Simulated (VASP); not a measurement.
Input of a VASP 6.6.1 run:

Contents of INCAR:

```
PREC = Accurate
ENCUT = 650
EDIFF = 1E-6
ISMEAR = -1
SIGMA = 0.19
LREAL = F
LASPH = T
NELM = 120
ALGO = Normal
ISIF = 2
LWAVE = F
LCHARG = T
GGA = PE
LELF = T
LVHAR = T
NBANDS = 66
GGA_COMPAT = F
```

File KPOINTS:

```
Automatic mesh
0
Gamma
  2 2 2
```

File POSCAR:

```
Li2S
1.0
    0.0000000000      5.6905887493      5.6905887493
    5.6905887493      0.0000000000      5.6905887493
    5.6905887493      5.6905887493      0.0000000000
Li S
16 8
Direct
    0.1006384445      0.0996598111      0.1809299609
    0.4068833827      0.3788808320      0.3317118989
    0.1190400554      0.1328521588      0.5955385548
    0.3598992284      0.3467777390      0.8851793236
    0.1602791100      0.5979171312      0.1438419707
    0.3658277890      0.9254589871      0.3678528870
    0.1212413215      0.6583785378      0.5803555037
    0.3871311207      0.8693766529      0.8747130076
    0.6224271611      0.1398732249      0.1328344102
    0.8927143084      0.3505150500      0.3567585165
    0.6068141017      0.1498274673      0.6202468067
    0.8766514714      0.3723331791      0.8754914859
    0.6191727526      0.6283547551      0.1238407010
    0.9088167724      0.8236960544      0.3893970550
    0.6277049102      0.6407286945      0.6073129956
    0.8604156293      0.8865955215      0.8556602339
   -0.0095233556     -0.0011690355      0.0057743586
   -0.0181337124      0.0146191376      0.5073532155
   -0.0049164509      0.5178226067     -0.0008910326
    0.0139855476      0.4899605512      0.5079070246
    0.4983104780     -0.0215830040      0.0069563980
    0.5150445989     -0.0067218001      0.4886536565
    0.5022748306      0.5002333898      0.0072272838
    0.4853575125      0.5076323606      0.5047198324
```

Potentials or basis: VASP PAW PBE potentials, release 64 (Li_sv, S).

The run is started by

```console
$ cat potpaw_PBE.64/Li_sv/POTCAR potpaw_PBE.64/S/POTCAR > POTCAR
$ mpirun -np 1 vasp_std > vasp.out
```

Problem. What does it give for the largest force?

Solution. 1.855 eV/Å.

Problem. What does it give for the pressure?

Solution. 1.8 GPa.

Problem. What does it give for the band gap on the k mesh?

Solution. 2.54 eV.

Forces on the atoms (eV/Å):
```
Li  -1.251 -1.140  0.760
Li   1.060  1.038 -0.795
Li   0.748  0.953  0.168
Li   0.218 -0.267  0.271
Li   0.184 -1.166 -0.276
Li  -0.864  0.125 -0.521
Li   0.053  1.257 -0.129
Li   0.122 -0.533 -0.213
Li  -0.762  0.165  0.044
Li   1.070 -0.714  0.478
Li  -0.182 -0.008 -0.247
Li   0.002  0.356  0.143
Li   0.086  0.498  0.081
Li   0.500 -1.449  0.369
Li  -0.328  0.132 -0.492
Li   0.409  0.794 -0.180
S   -0.127  0.343  0.215
S   -0.382  0.335 -0.548
S   -0.414  0.244 -0.341
S   -0.532 -0.149 -0.422
S    0.826 -0.406  0.524
S    0.768  0.111  0.200
S   -1.040 -0.611  0.636
S   -0.165  0.091  0.277
```

Caveat: the k points lie up to 0.48 Å⁻¹ apart; the atoms stand as in a frame of molecular dynamics; forces of over 1 eV/Å act on the atoms, so gaps and moduli don't describe the material at rest. A hybrid or GW would open this gap; PBE tends to underestimate it.

The PBE single point behind this (24 atoms in its input) took 7.1 min of wall time on one MPI rank of Intel Xeon 6975P-C (Granite Rapids). The host was shared with other jobs, which can slow a run.
